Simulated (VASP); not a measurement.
# SiO2 (Pbcn) in VASP: a series of runs, part 2 of 2

VASP 6.6.1. The steps go on from the part before.

## (3) Single point, LDA

This run uses another cell than the first one, of 7.52 Å³/atom.

Contents of INCAR:

```
SYSTEM = SiO2
PREC = Accurate
ENCUT = 600
EDIFF = 1E-6
ISMEAR = 0
SIGMA = 0.1
LREAL = .False.
LASPH = .True.
NELM = 120
ALGO = Normal
ISIF = 2
LWAVE = .False.
LCHARG = .False.
NBANDS = 44
GGA_COMPAT = .False.
```

Contents of KPOINTS:

```
regular mesh
0
Gamma
  6 4 4
  0 0 0
```

Contents of POSCAR:

```
SiO2
1.0
    4.0465328267      0.0000000000      0.0000000000
    0.0000000000      4.9993496068      0.0000000000
    0.0000000000      0.0000000000      4.4623681288
Si O
4 8
Direct
    0.5000000000      0.3477316206      0.7500000000
    0.0000000000      0.1522683794      0.2500000000
    0.5000000000      0.6522683794      0.2500000000
    0.0000000000      0.8477316206      0.7500000000
    0.2682167157      0.6171581592      0.5804177718
    0.7682167157      0.8828418408      0.4195822282
    0.2317832843      0.8828418408      0.0804177718
    0.7317832843      0.6171581592      0.9195822282
    0.2682167157      0.3828418408      0.0804177718
    0.7682167157      0.1171581592      0.9195822282
    0.2317832843      0.1171581592      0.5804177718
    0.7317832843      0.3828418408      0.4195822282
```

Potentials or basis: VASP PAW LDA potentials, release 64 (Si, O).

Started as:

```bash
> cat potpaw_LDA.64/Si/POTCAR potpaw_LDA.64/O/POTCAR > POTCAR
> mpirun -np 1 vasp_std > vasp.out
```

OUTCAR:

```text
SYSTEM = SiO2
   PREC = Accurate
   ENCUT = 600
   EDIFF = 1E-6
   ISMEAR = 0
   LREAL = .False.
   LASPH = .True.
   NELM = 120
   ISIF = 2

 ion  position               nearest neighbor table
   1  0.500  0.348  0.750-  10 1.75  11 1.75   9 1.76  12 1.76   5 1.81   8 1.81   3 2.70   3 2.70

   2  0.000  0.152  0.250-   9 1.75  12 1.75  11 1.76  10 1.76   6 1.81   7 1.81   4 2.70   4 2.70

   3  0.500  0.652  0.250-   6 1.75   7 1.75   5 1.76   8 1.76   9 1.81  12 1.81   1 2.70   1 2.70

   4  0.000  0.848  0.750-   5 1.75   8 1.75   7 1.76   6 1.76  10 1.81  11 1.81   2 2.70   2 2.70

   5  0.268  0.617  0.580-   4 1.75   3 1.76   1 1.81
   6  0.768  0.883  0.420-   3 1.75   4 1.76   2 1.81
   7  0.232  0.883  0.080-   3 1.75   4 1.76   2 1.81
   8  0.732  0.617  0.920-   4 1.75   3 1.76   1 1.81
   9  0.268  0.383  0.080-   2 1.75   1 1.76   3 1.81
  10  0.768  0.117  0.920-   1 1.75   2 1.76   4 1.81
  11  0.232  0.117  0.580-   1 1.75   2 1.76   4 1.81
  12  0.732  0.383  0.420-   2 1.75   1 1.76   3 1.81

  LATTYP: Found a simple orthorhombic cell.
 ALAT       =     4.0465328267
 B/A-ratio  =     1.1027633581
 C/A-ratio  =     1.2354649822

  Lattice vectors:

 A1 = (  -4.0465328267,   0.0000000000,   0.0000000000)
 A2 = (   0.0000000000,   0.0000000000,   4.4623681288)
 A3 = (   0.0000000000,   4.9993496068,   0.0000000000)

Analysis of symmetry for initial positions (statically):
=====================================================================
 Subroutine PRICEL returns:
 Original cell was already a primitive cell.

 Routine SETGRP: Setting up the symmetry group for a
 simple orthorhombic supercell.

 Subroutine GETGRP returns: Found  8 space group operations
 (whereof  2 operations were pure point group operations)
 out of a pool of  8 trial point group operations.

The static configuration has the point symmetry S_2 .
 The point group associated with its full space group is D_2h.
[... 162 lines left out ...]
   IVDW    =     0    specifies the selected vdW correction
   LEPSILON=     F    determine dielectric tensor
   LRPA    =     F    only Hartree local field effects (RPA)
 non-spin polarized calculation
 Gauss-broadening in eV      SIGMA  =   0.10
  energy-cutoff  :      600.00
  volume of cell :       90.27
 maximum number of plane-waves:      3036
   NGX = 17   NGY = 19   NGZ = 17

 number of electron      64.0000005 magnetization

 Free energy of the ion-electron system (eV)
  ---------------------------------------------------
  ext. energy  EPLUGINS =         0.00000000
  ---------------------------------------------------
  free energy    TOTEN  =      -103.37402875 eV

  energy without entropy =     -103.37402875  energy(sigma->0) =     -103.37402875

 E-fermi :   8.6085     XC(G=0): -12.9296

 val. band max:        8.1316585400   @ k =   0.0000   0.0000   0.0000
 cond. band min:      14.2345503245   @ k =   0.0000   0.0000   0.0000
 fundamental gap:      6.1028917845
 Fermi energy:         8.6084761786

 k-point     1 :       0.0000    0.0000    0.0000
  band No.  band energies     occupation
      1     -14.0092      2.00000
      2     -11.0798      2.00000
      3     -10.8027      2.00000
      4     -10.5002      2.00000
      5     -10.1779      2.00000
      6      -9.4579      2.00000
[... 1117 lines left out ...]
     43      21.2745      0.00000
     44      21.4912      0.00000

 [... further k-points ...]

------------------------ aborting loop because EDIFF is reached ----------------------------------------

  FORCE on cell =-STRESS in cart. coord.  units (eV):
  Direction    XX          YY          ZZ          XY          YZ          ZX
  --------------------------------------------------------------------------------------
  -------------------------------------------------------------------------------------
  Total        0.2555431      0.2931849      0.5046607      0.0000000      0.0000000      0.0000000
  in kB        4.5353707      5.2034354      8.9567007      0.0000000      0.0000000      0.0000000
  external PRESSURE =       6.2318356 kB  Pullay stress =       0.0000000 kB

 VOLUME and BASIS-vectors are now :
 -----------------------------------------------------------------------------
  energy-cutoff  :      600.00
  volume of cell :       90.27
      direct lattice vectors                 reciprocal lattice vectors
     4.046532827  0.000000000  0.000000000     0.247125142  0.000000000  0.000000000
     0.000000000  4.999349607  0.000000000     0.000000000  0.200026019  0.000000000
     0.000000000  0.000000000  4.462368129     0.000000000  0.000000000  0.224096258

 POSITION                                       TOTAL-FORCE (eV/Angst)
 -----------------------------------------------------------------------------------
      2.02327      1.73843      3.34678        -0.000000     -0.034836     -0.000000
      0.00000      0.76124      1.11559        -0.000000      0.034836     -0.000000
      2.02327      3.26092      1.11559         0.000000      0.034836     -0.000000
      0.00000      4.23811      3.34678         0.000000     -0.034836     -0.000000
      1.08535      3.08539      2.59004        -0.012221      0.002724      0.010666
      3.10861      4.41364      1.87233        -0.012221     -0.002724     -0.010666
      0.93792      4.41364      0.35885         0.012221     -0.002724      0.010666
      2.96119      3.08539      4.10351         0.012221      0.002724     -0.010666
      1.08535      1.91396      0.35885        -0.012221     -0.002724      0.010666
      3.10861      0.58571      4.10351        -0.012221      0.002724     -0.010666
      0.93792      0.58571      2.59004         0.012221      0.002724      0.010666
      2.96119      1.91396      1.87233         0.012221     -0.002724     -0.010666
 -----------------------------------------------------------------------------------
    total drift:                                0.000000     -0.000000      0.000000

  FREE ENERGIE OF THE ION-ELECTRON SYSTEM (eV)
  ---------------------------------------------------
  free  energy   TOTEN  =      -103.3740287468 eV

  energy  without entropy=     -103.3740287468  energy(sigma->0) =     -103.37402875
```

It took 1.7 min on 1 thread of Oxide Virtual Turin-like, shared host; peak memory 0.21 GiB.

Results:

```
Free energy            : -103.3740 eV
Pressure               : 0.6 GPa
Largest force          : 0.035 eV/Å
Band gap on the k mesh : 6.10 eV
```

Forces on the atoms (eV/Å):
```
Si   0.000 -0.035  0.000
Si   0.000  0.035  0.000
Si   0.000  0.035  0.000
Si   0.000 -0.035  0.000
O   -0.012  0.003  0.011
O   -0.012 -0.003 -0.011
O    0.012 -0.003  0.011
O    0.012  0.003 -0.011
O   -0.012 -0.003  0.011
O   -0.012  0.003 -0.011
O    0.012  0.003  0.011
O    0.012 -0.003 -0.011
```

## (4) Single point, LDA

This run uses another cell than the first one, of 7.52 Å³/atom.

Contents of INCAR:

```
SYSTEM = SiO2
PREC = Accurate ; ENCUT = 600
EDIFF = 1E-6 ; ISMEAR = 0
SIGMA = 0.05 ; LREAL = .FALSE.
LASPH = .TRUE. ; NELM = 120
ALGO = Normal ; ISIF = 2
LWAVE = .FALSE. ; LCHARG = .FALSE.
NBANDS = 44 ; GGA_COMPAT = .FALSE.
```

Contents of KPOINTS:

```
Automatic mesh
0
G
  6 4 6
  0 0 0
```

POSCAR is that of step 3.

Started as:

```bash
> cat potpaw_LDA.64/Si/POTCAR potpaw_LDA.64/O/POTCAR > POTCAR
> mpirun -np 1 vasp_std > vasp.out
```

Wall time 2.7 min (1 thread of Oxide Virtual Turin-like, shared host); peak memory 0.24 GiB.

The run converged. Its results:

```yaml
Free_energy: -103.3742 eV
Pressure: 0.6 GPa
Largest_force: 0.035 eV/Å
Band_gap_on_the_k_mesh: 6.10 eV
```

Forces in eV/Å, atoms in the order of the input:
```
Si   0.000 -0.035  0.000
Si   0.000  0.035  0.000
Si   0.000  0.035  0.000
Si   0.000 -0.035  0.000
O   -0.012  0.003  0.011
O   -0.012 -0.003 -0.011
O    0.012 -0.003  0.011
O    0.012  0.003 -0.011
O   -0.012 -0.003  0.011
O   -0.012  0.003 -0.011
O    0.012  0.003  0.011
O    0.012 -0.003 -0.011
```

Stress tensor (GPa, compression positive):
```
0.45 0.00 0.00
0.00 0.52 0.00
0.00 0.00 0.89
```

Levels at points of the mesh, in eV from the valence-band top:
| k point | band 28 | band 29 | band 30 | band 31 | band 32 | band 33 | band 34 | band 35 | band 36 | band 37 |
| --- | --- | --- | --- | --- | --- | --- | --- | --- | --- | --- |
| (0.00, 0.00, 0.00) | -1.54 | -0.83 | -0.42 | -0.37 | 0.00 | 6.10 | 7.67 | 8.87 | 9.08 | 10.17 |
| (0.50, 0.00, 0.00) | -1.74 | -0.56 | -0.56 | -0.38 | -0.38 | 7.95 | 7.95 | 8.48 | 8.48 | 10.54 |
| (0.00, 0.50, 0.00) | -2.16 | -1.81 | -1.81 | -0.25 | -0.25 | 7.80 | 7.80 | 9.93 | 9.93 | 11.08 |
| (0.50, 0.50, 0.00) | -1.85 | -1.27 | -1.27 | -0.49 | -0.49 | 8.38 | 8.38 | 9.48 | 9.48 | 10.79 |
| (0.00, 0.00, 0.50) | -1.39 | -0.80 | -0.80 | -0.50 | -0.50 | 7.82 | 7.82 | 8.41 | 8.41 | 9.42 |
| (0.50, 0.00, 0.50) | -1.99 | -0.81 | -0.81 | -0.81 | -0.81 | 7.82 | 7.82 | 7.82 | 7.82 | 10.70 |
| (0.00, 0.50, 0.50) | -2.78 | -0.82 | -0.82 | -0.82 | -0.82 | 9.06 | 9.06 | 9.06 | 9.06 | 10.59 |
| (0.50, 0.50, 0.50) | -2.55 | -1.05 | -1.05 | -1.05 | -1.05 | 8.43 | 8.43 | 8.43 | 8.43 | 11.18 |

A k mesh can miss the band edges.

## (5) Relaxation of cell and atoms, LDA

Contents of INCAR:

```
SYSTEM = SiO2
  PREC = Accurate
  ENCUT = 600
  EDIFF = 1E-7
  ISMEAR = 0
  SIGMA = 0.1
  LREAL = .FALSE.
  LASPH = .TRUE.
  NELM = 120
  ALGO = Normal
  ISIF = 3
  LWAVE = .FALSE.
  LCHARG = .FALSE.
  IBRION = 2
  NSW = 100
  EDIFFG = -0.05
  GGA_COMPAT = .FALSE.
  NELMIN = 4
```

Contents of KPOINTS:

```
Automatic mesh
0
G
  6 4 4
  0 0 0
```

Contents of POSCAR:

```
SiO2
1.0
    4.1141230000      0.0000000000      0.0000000000
    0.0000000000      5.0812480000      0.0000000000
    0.0000000000      0.0000000000      4.5271630000
Si O
4 8
Direct
    0.5000000000      0.3476890000      0.7500000000
    0.0000000000      0.1523110000      0.2500000000
    0.5000000000      0.6523110000      0.2500000000
    0.0000000000      0.8476890000      0.7500000000
    0.2691010000      0.6175780000      0.5799690000
    0.7691010000      0.8824220000      0.4200310000
    0.2308990000      0.8824220000      0.0799690000
    0.7308990000      0.6175780000      0.9200310000
    0.2691010000      0.3824220000      0.0799690000
    0.7691010000      0.1175780000      0.9200310000
    0.2308990000      0.1175780000      0.5799690000
    0.7308990000      0.3824220000      0.4200310000
```

Started as:

```bash
> cat potpaw_LDA.64/Si/POTCAR potpaw_LDA.64/O/POTCAR > POTCAR
> mpirun -np 1 vasp_std > vasp.out
```

Run time: 13 min. Hardware: 1 thread of Oxide Virtual Turin-like, shared host; peak memory 0.22 GiB.

The run converged. Its results:

- Free energy: -103.3951 eV
- Relaxed volume: 7.54 Å³/atom
- Relaxed cell: a = 4.049 Å, b = 5.000 Å, c = 4.467 Å, α = 90.00°, β = 90.00°, γ = 90.00°
- Space group after relaxing (to 0.1 Å): Pbcn (No. 60)
- Energy gained by relaxing: 15.8 meV/atom
- Ionic steps: 7
- Pressure after relaxing: -0.1 GPa
- Largest force after relaxing: 0.013 eV/Å
- Band gap on the k mesh: 6.07 eV

Forces in eV/Å, atoms in the order of the input:
```
Si   0.000  0.002  0.000
Si   0.000 -0.002  0.000
Si   0.000 -0.002  0.000
Si   0.000  0.002  0.000
O   -0.003 -0.013 -0.002
O   -0.003  0.013  0.002
O    0.003  0.013 -0.002
O    0.003 -0.013  0.002
O   -0.003  0.013 -0.002
O   -0.003 -0.013  0.002
O    0.003 -0.013 -0.002
O    0.003  0.013  0.002
```

Stress tensor (GPa, compression positive):
```
-0.19  0.00  0.00
 0.00 -0.01  0.00
 0.00  0.00 -0.14
```

The path:
```csv
step,energy change (eV),largest force (eV/Å),pressure (GPa),volume (Å³)
1,0.0000,0.1157,-13.89,94.64
2,0.1504,0.6000,22.02,85.58
3,-0.1841,0.1639,-0.34,90.64
4,-0.1841,0.1699,-0.04,90.56
5,-0.1877,0.1008,0.18,90.35
6,-0.1884,0.0536,0.11,90.41
7,-0.1891,0.0130,-0.11,90.45
```

Final structure:
```yaml
crystal:
  lattice:
    - [4.04936, 0.00000, 0.00000]
    - [0.00000, 5.00038, 0.00000]
    - [0.00000, 0.00000, 4.46695]
  atoms:
    - { symbol: Si, position: [0.50000, 0.34742, 0.75000] }
    - { symbol: Si, position: [0.00000, 0.15258, 0.25000] }
    - { symbol: Si, position: [0.50000, 0.65258, 0.25000] }
    - { symbol: Si, position: [0.00000, 0.84742, 0.75000] }
    - { symbol: O, position: [0.26836, 0.61727, 0.58055] }
    - { symbol: O, position: [0.76836, 0.88273, 0.41945] }
    - { symbol: O, position: [0.23164, 0.88273, 0.08055] }
    - { symbol: O, position: [0.73164, 0.61727, 0.91944] }
    - { symbol: O, position: [0.26836, 0.38273, 0.08055] }
    - { symbol: O, position: [0.76836, 0.11727, 0.91944] }
    - { symbol: O, position: [0.23164, 0.11727, 0.58055] }
    - { symbol: O, position: [0.73164, 0.38273, 0.41945] }
```

Levels at points of the mesh, in eV from the valence-band top:
```tsv
k point	band 29	band 30	band 31	band 32	band 33	band 34	band 35	band 36
(0.00, 0.00, 0.00)	-0.83	-0.41	-0.37	0.00	6.07	7.65	8.86	9.05
(0.50, 0.00, 0.00)	-0.55	-0.55	-0.38	-0.38	7.93	7.93	8.45	8.45
(0.00, 0.50, 0.00)	-1.80	-1.80	-0.24	-0.24	7.77	7.77	9.90	9.90
(0.50, 0.50, 0.00)	-1.27	-1.27	-0.49	-0.49	8.36	8.36	9.45	9.45
(0.00, 0.00, 0.50)	-0.80	-0.80	-0.50	-0.50	7.81	7.81	8.38	8.38
(0.50, 0.00, 0.50)	-0.81	-0.81	-0.81	-0.81	7.80	7.80	7.80	7.80
(0.00, 0.50, 0.50)	-0.82	-0.82	-0.82	-0.82	9.04	9.04	9.04	9.04
(0.50, 0.50, 0.50)	-1.05	-1.05	-1.05	-1.05	8.41	8.41	8.41	8.41
```

## (6) Summary

```csv
task,cell,k mesh,smearing,gap on the mesh (eV),pressure (GPa),largest force (eV/Å)
single point,"a = 4.114, b = 5.081, c = 4.527 Å, 12 atoms, atomic positions A",4 × 4 × 4,gaussian 0.1 eV,5.27,-13.9,0.12
single point,"a = 4.047, b = 4.999, c = 4.462 Å, 12 atoms, atomic positions B",6 × 4 × 4,gaussian 0.1 eV,6.10,0.6,0.03
single point,"a = 4.047, b = 4.999, c = 4.462 Å, 12 atoms, atomic positions B",6 × 4 × 6,gaussian 0.05 eV,6.10,0.6,0.03
relaxation of cell and atoms,"relaxed from a = 4.114, b = 5.081, c = 4.527 Å, 12 atoms, atomic positions A",6 × 4 × 4,gaussian 0.1 eV,6.07,-0.1,0.01
```

Alike in all rows: level LDA; potentials or basis VASP PAW LDA potentials, release 64 (Si, O); no spin polarisation; cutoff (eV) 600.

Caveats: the cell stands under tension (at least some runs).

Absolute energies hang on the potentials; compare differences alone.
